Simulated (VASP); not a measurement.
# Be5Te2 (Pmmm) in VASP: single point with PBE

Aim: the single point of Be5Te2 with PBE.

Everything below comes from runs of VASP 6.6.1. Logs are shortened: lines on timing, memory, paths and dates and some standing lists are left out, and cuts for length are marked.

**1. The cell of the first run**

The structure is orthorhombic, space group Pmmm (No. 47). Conventional cell: a = 4.907 Å, b = 5.073 Å, c = 6.464 Å, α = 90.00°, β = 90.00°, γ = 90.00°. Within 2.5 Å of Be (site symmetry mm2) lie 1 Be at 1.89 Å and 1 Te at 2.29 Å. Within 3.2 Å of Be (site symmetry mmm) lie 2 Te at 2.45 Å. Within 3.6 Å of Be (site symmetry mmm) lie 4 Te at 2.54 to 3.23 Å and 8 Be at 3.41 to 3.53 Å. Be (site symmetry mmm) has 2 Te at 2.45 Å within 3.2 Å. Te (site symmetry mmm) has 8 Be at 2.45 to 3.23 Å within 3.3 Å. Within 3.0 Å of Te (site symmetry mmm) lie 6 Be at 2.29 to 2.54 Å.

The cell was generated, and may not be a known phase.

**2. Single point, PBE**

The input, INCAR:

```
SYSTEM = Be5Te2
  ALGO = Normal
  EDIFF = 1E-6
  ENCUT = 600
  GGA = PE
  GGA_COMPAT = .FALSE.
  ISIF = 2
  ISMEAR = 0
  LASPH = .TRUE.
  LCHARG = .TRUE.
  LELF = .TRUE.
  LREAL = .FALSE.
  LVHAR = .TRUE.
  LWAVE = .FALSE.
  NBANDS = 20
  NELM = 120
  PREC = Accurate
  SIGMA = 0.2
```

The input, KPOINTS:

```
k-points
0
G
  4 4 3
  0 0 0
```

The input, POSCAR:

```
Be5Te2
1.0
    5.0725210755      0.0000000000      0.0000000000
    0.0000000000      4.9071863308      0.0000000000
    0.0000000000      0.0000000000      6.4637690069
Be Te
5 2
Direct
    0.0000000000      0.0000000000      0.3537395195
    0.0000000000      0.0000000000      0.6462604805
    0.5000000000      0.5000000000      0.5000000000
    0.5000000000      0.0000000000      0.0000000000
    0.0000000000      0.5000000000      0.0000000000
    0.5000000000      0.0000000000      0.5000000000
    0.0000000000      0.0000000000      0.0000000000
```

Potentials or basis: VASP PAW PBE potentials, release 64 (Be, Te).

Launch:

```sh
> cat potpaw_PBE.64/Be/POTCAR potpaw_PBE.64/Te/POTCAR > POTCAR
> mpirun -np 1 vasp_std > vasp.out
```

OUTCAR:

```text
SYSTEM = Be5Te2
   EDIFF = 1E-6
   ENCUT = 600
   GGA = PE
   ISIF = 2
   ISMEAR = 0
   LASPH = .TRUE.
   LREAL = .FALSE.
   NELM = 120
   PREC = Accurate

 ion  position               nearest neighbor table
   1  0.000  0.000  0.354-   2 1.89   7 2.29   6 2.71   6 2.71
   2  0.000  0.000  0.646-   1 1.89   7 2.29   6 2.71   6 2.71
   3  0.500  0.500  0.500-   6 2.45   6 2.45
   4  0.500  0.000  0.000-   7 2.54   7 2.54
   5  0.000  0.500  0.000-   7 2.45   7 2.45
   6  0.500  0.000  0.500-   3 2.45   3 2.45   1 2.71   2 2.71   1 2.71   2 2.71
   7  0.000  0.000  0.000-   1 2.29   2 2.29   5 2.45   5 2.45   4 2.54   4 2.54

  LATTYP: Found a simple orthorhombic cell.
 ALAT       =     4.9071863308
 B/A-ratio  =     1.0336923715
 C/A-ratio  =     1.3172047220

  Lattice vectors:

 A1 = (   0.0000000000,  -4.9071863308,   0.0000000000)
 A2 = (   5.0725210755,   0.0000000000,   0.0000000000)
 A3 = (   0.0000000000,   0.0000000000,   6.4637690069)

Analysis of symmetry for initial positions (statically):
=====================================================================
 Subroutine PRICEL returns:
 Original cell was already a primitive cell.

 Routine SETGRP: Setting up the symmetry group for a
 simple orthorhombic supercell.

 Subroutine GETGRP returns: Found  8 space group operations
 (whereof  8 operations were pure point group operations)
 out of a pool of  8 trial point group operations.

The static configuration has the point symmetry D_2h.

Analysis of symmetry for dynamics (positions and initial velocities):
=====================================================================
 Subroutine PRICEL returns:
 Original cell was already a primitive cell.

 Routine SETGRP: Setting up the symmetry group for a
 simple orthorhombic supercell.

 Subroutine GETGRP returns: Found  8 space group operations
 (whereof  8 operations were pure point group operations)
 out of a pool of  8 trial point group operations.

The dynamic configuration has the point symmetry D_2h.

 Subroutine INISYM returns: Found  8 space group operations
 (whereof  8 operations are pure point group operations),
 and found     1 'primitive' translations

----------------------------------------------------------------------------------------

                                     Primitive cell

  volume of cell :     160.8949

  direct lattice vectors                    reciprocal lattice vectors
     5.072521076  0.000000000  0.000000000     0.197140630  0.000000000  0.000000000
     0.000000000  4.907186331  0.000000000     0.000000000  0.203782765  0.000000000
     0.000000000  0.000000000  6.463769007     0.000000000  0.000000000  0.154708499

  length of vectors
     5.072521076  4.907186331  6.463769007     0.197140630  0.203782765  0.154708499

  position of ions in fractional coordinates (direct lattice)
     0.000000000  0.000000000  0.353739520
     0.000000000  0.000000000  0.646260480
     0.500000000  0.500000000  0.500000000
     0.500000000  0.000000000  0.000000000
     0.000000000  0.500000000  0.000000000
     0.500000000  0.000000000  0.500000000
     0.000000000  0.000000000  0.000000000

  ion indices of the primitive-cell ions
   primitive index   ion index
                 1           1
                 2           2
                 3           3
                 4           4
                 5           5
                 6           6
                 7           7

----------------------------------------------------------------------------------------

 KPOINTS: k-points

Automatic generation of k-mesh.
 Grid dimensions read from file:
 generate k-points for:    4    4    3

 Generating k-lattice:

  Cartesian coordinates                     Fractional coordinates (reciprocal lattice)
     0.049285157  0.000000000  0.000000000     0.250000000  0.000000000  0.000000000
     0.000000000  0.050945691  0.000000000     0.000000000  0.250000000  0.000000000
     0.000000000  0.000000000  0.051569500     0.000000000  0.000000000  0.333333333

  Length of vectors
     0.049285157  0.050945691  0.051569500

  Shift w.r.t. Gamma in fractional coordinates (k-lattice)
     0.000000000  0.000000000  0.000000000

 Subroutine IBZKPT returns following result:
 ===========================================

 Found     18 irreducible k-points:

 Following reciprocal coordinates:
            Coordinates               Weight
  0.000000  0.000000  0.000000      1.000000
  0.250000  0.000000  0.000000      2.000000
  0.500000  0.000000  0.000000      1.000000
  0.000000  0.250000  0.000000      2.000000
  0.250000  0.250000  0.000000      4.000000
  0.500000  0.250000  0.000000      2.000000
[... 10 lines left out ...]
  0.250000  0.500000  0.333333      4.000000
  0.500000  0.500000  0.333333      2.000000
   k-points           NKPTS =     18   k-points in BZ     NKDIM =     18   number of bands    NBANDS=     20
   number of dos      NEDOS =    301   number of ions     NIONS =      7
   total plane-waves  NPLWV =  90720
   dimension x,y,z NGX =    42 NGY =   40 NGZ =   54
   dimension x,y,z NGXF=    84 NGYF=   80 NGZF=  108
   ions per type =               5   2
   NGX,Y,Z   is equivalent  to a cutoff of  13.77, 13.55, 13.89 a.u.
   NGXF,Y,Z  is equivalent  to a cutoff of  27.53, 27.10, 27.78 a.u.
 SYSTEM =  Be5Te2
   PREC   = accura    normal or accurate (medium, high low for compatibility)
   ISTART =      0    job   : 0-new  1-cont  2-samecut
   ICHARG =      2    charge: 1-file 2-atom 10-const
   ISPIN  =      1    spin polarized calculation?
   LNONCOLLINEAR =      F non collinear calculations
   LSORBIT =      F    spin-orbit coupling
   LASPH  =      T    aspherical Exc in radial PAW
   ENCUT  =  600.0 eV  44.10 Ry    6.64 a.u.  10.13  9.80 12.91*2*pi/ulx,y,z
   NELM   =    120;   NELMIN=  2; NELMDL= -5     # of ELM steps
   EDIFF  = 0.1E-05   stopping-criterion for ELM
   LREAL  =      F    real-space projection
   EDIFFG = 0.1E-04   stopping-criterion for IOM
   NSW    =      0    number of steps for IOM
   IBRION =     -1    ionic relax: 0-MD 1-quasi-New 2-CG
   NFREE  =      0    steps in history (QN), initial steepest desc. (CG)
   ISIF   =      2    stress and relaxation
   ISYM   =      2    0-nonsym 1-usesym 2-fastsym
   POTIM  = 0.5000    time-step for ionic-motion
   TEBEG  =    0.0;   TEEND  =   0.0 temperature during run
   PSTRESS=    0.0 pullay stress
   NELECT =      22.0000    total number of electrons
   NUPDOWN=      -1.0000    fix difference up-down
   EMIN   =  10.00;   EMAX   =-10.00  energy-range for DOS
   EFERMI =   0.00;   METHOD = LEGACY
   ISMEAR =     0;   SIGMA  =   0.20  broadening in eV -4-tet -1-fermi 0-gaus
   EFERMI_NEDOS =   21; number of points for ismear=-14 and -15
   IALGO  =     38    algorithm
   IMIX   =      4    mixing-type and parameters
     AMIX     =   0.40;   BMIX     =  1.00
     AMIX_MAG =   1.60;   BMIX_MAG =  1.00
  volume/ion in A,a.u.               =      22.98       155.11
  Fermi-wavevector in a.u.,A,eV,Ry     =   0.843403  1.593800  9.678206  0.711328
  Thomas-Fermi vector in A             =   1.958265
   LORBIT       =      0    0 simple, 1 ext, 2 COOP (PROOUT), +10 PAW based schemes
   GGA     = PE    functional components
   LHFCALC =     F    Hartree Fock is set to
   AEXX    =    0.0000 exact exchange contribution
   IVDW    =     0    specifies the selected vdW correction
   LEPSILON=     F    determine dielectric tensor
   LRPA    =     F    only Hartree local field effects (RPA)
 non-spin polarized calculation
 Gauss-broadening in eV      SIGMA  =   0.20
  energy-cutoff  :      600.00
  volume of cell :      160.89
 maximum number of plane-waves:      5394
 NGX is ok and might be reduce to    42

 number of electron      22.0000001 magnetization

 Free energy of the ion-electron system (eV)
  ---------------------------------------------------
  ext. energy  EPLUGINS =         0.00000000
  ---------------------------------------------------
  free energy    TOTEN  =       -15.67573689 eV

  energy without entropy =      -15.58884028  energy(sigma->0) =      -15.63228859

 E-fermi :   3.7738     XC(G=0):  -8.2469

 val. band max:        3.7358320976   @ k =   0.2500   0.0000   0.3333
 cond. band min:       3.8355111407   @ k =   0.2500   0.2500   0.3333
 fundamental gap:      0.0996790430
 Fermi energy:         3.7737921302

 k-point     1 :       0.0000    0.0000    0.0000
  band No.  band energies     occupation
      1      -9.8073      2.00000
      2      -8.4917      2.00000
      3      -2.9209      2.00000
      4      -1.9759      2.00000
      5      -1.6364      2.00000
      6      -0.6212      2.00000
[... 12 lines left out ...]
     19       6.6424      0.00000
     20       7.3327      0.00000

 k-point     2 :       0.2500    0.0000    0.0000
  band No.  band energies     occupation
      1      -9.7242      2.00000
      2      -8.5385      2.00000
      3      -2.7057      2.00000
      4      -2.3946      2.00000
      5      -1.5019      2.00000
      6      -1.4236      2.00000
[... 12 lines left out ...]
     19       6.3909      0.00000
     20       7.1180      0.00000

 k-point     3 :       0.5000    0.0000    0.0000
  band No.  band energies     occupation
      1      -9.6278      2.00000
      2      -8.6007      2.00000
      3      -2.5317      2.00000
      4      -2.3977      2.00000
      5      -2.2214      2.00000
      6      -1.3288      2.00000
[... 12 lines left out ...]
     19       6.5176      0.00000
     20       6.5919      0.00000

 k-point     4 :       0.0000    0.2500    0.0000
  band No.  band energies     occupation
      1      -9.7720      2.00000
      2      -8.4613      2.00000
      3      -2.8222      2.00000
      4      -2.3207      2.00000
      5      -1.8862      2.00000
      6      -1.1197      2.00000
[... 291 lines left out ...]
 k-point    17 :       0.2500    0.5000    0.3333
  band No.  band energies     occupation
      1      -9.6083      2.00000
      2      -8.5503      2.00000
      3      -2.7697      2.00000
      4      -2.4306      2.00000
      5      -1.9786      2.00000
      6      -1.7760      2.00000
[... 12 lines left out ...]
     19       7.5629      0.00000
     20       7.5856      0.00000

 k-point    18 :       0.5000    0.5000    0.3333
  band No.  band energies     occupation
      1      -9.5633      2.00000
      2      -8.5145      2.00000
      3      -3.1336      2.00000
      4      -2.5107      2.00000
      5      -2.2352      2.00000
      6      -1.7258      2.00000
[... 12 lines left out ...]
     19       7.7441      0.00000
     20       7.7918      0.00000

------------------------ aborting loop because EDIFF is reached ----------------------------------------

  FORCE on cell =-STRESS in cart. coord.  units (eV):
  Direction    XX          YY          ZZ          XY          YZ          ZX
  --------------------------------------------------------------------------------------
  -------------------------------------------------------------------------------------
  Total       -0.0086648      0.0923004      0.5937642      0.0000000      0.0000000      0.0000000
  in kB       -0.0862833      0.9191191      5.9126528      0.0000000      0.0000000      0.0000000
  external PRESSURE =       2.2484962 kB  Pullay stress =       0.0000000 kB

 VOLUME and BASIS-vectors are now :
 -----------------------------------------------------------------------------
  energy-cutoff  :      600.00
  volume of cell :      160.89
      direct lattice vectors                 reciprocal lattice vectors
     5.072521076  0.000000000  0.000000000     0.197140630  0.000000000  0.000000000
     0.000000000  4.907186331  0.000000000     0.000000000  0.203782765  0.000000000
     0.000000000  0.000000000  6.463769007     0.000000000  0.000000000  0.154708499

 POSITION                                       TOTAL-FORCE (eV/Angst)
 -----------------------------------------------------------------------------------
      0.00000      0.00000      2.28649         0.000000      0.000000     -0.002080
      0.00000      0.00000      4.17728         0.000000      0.000000      0.002080
      2.53626      2.45359      3.23188         0.000000      0.000000      0.000000
      2.53626      0.00000      0.00000         0.000000      0.000000      0.000000
      0.00000      2.45359      0.00000         0.000000      0.000000      0.000000
      2.53626      0.00000      3.23188         0.000000      0.000000      0.000000
      0.00000      0.00000      0.00000         0.000000      0.000000      0.000000
 -----------------------------------------------------------------------------------
    total drift:                               -0.000000      0.000000     -0.000000

  FREE ENERGIE OF THE ION-ELECTRON SYSTEM (eV)
  ---------------------------------------------------
  free  energy   TOTEN  =       -15.6757368948 eV

  energy  without entropy=      -15.5888402848  energy(sigma->0) =      -15.63228859
```

Run time: 1.8 min. Hardware: 1 thread of Intel Xeon (Emerald Rapids), shared host; peak memory 0.31 GiB.

Results:

| Quantity | Value |
| --- | --- |
| Free energy | -15.6757 eV |
| Pressure | 0.2 GPa |
| Band gap on the k mesh | zero (bands 11 and 12 overlap by 1.58 eV) |

Forces on the atoms (eV/Å):
```
Be   0.000  0.000 -0.002
Be   0.000  0.000  0.002
Be   0.000  0.000  0.000
Be   0.000  0.000  0.000
Be   0.000  0.000  0.000
Te   0.000  0.000  0.000
Te   0.000  0.000  0.000
```

Stress tensor (GPa, compression positive):
```
-0.01  0.00  0.00
 0.00  0.09  0.00
 0.00  0.00  0.59
```

Caveat: spin-orbit coupling is left out, which moves the levels of the heavy elements.

The gap in the log of VASP goes by the Fermi energy; the results here count the filled bands.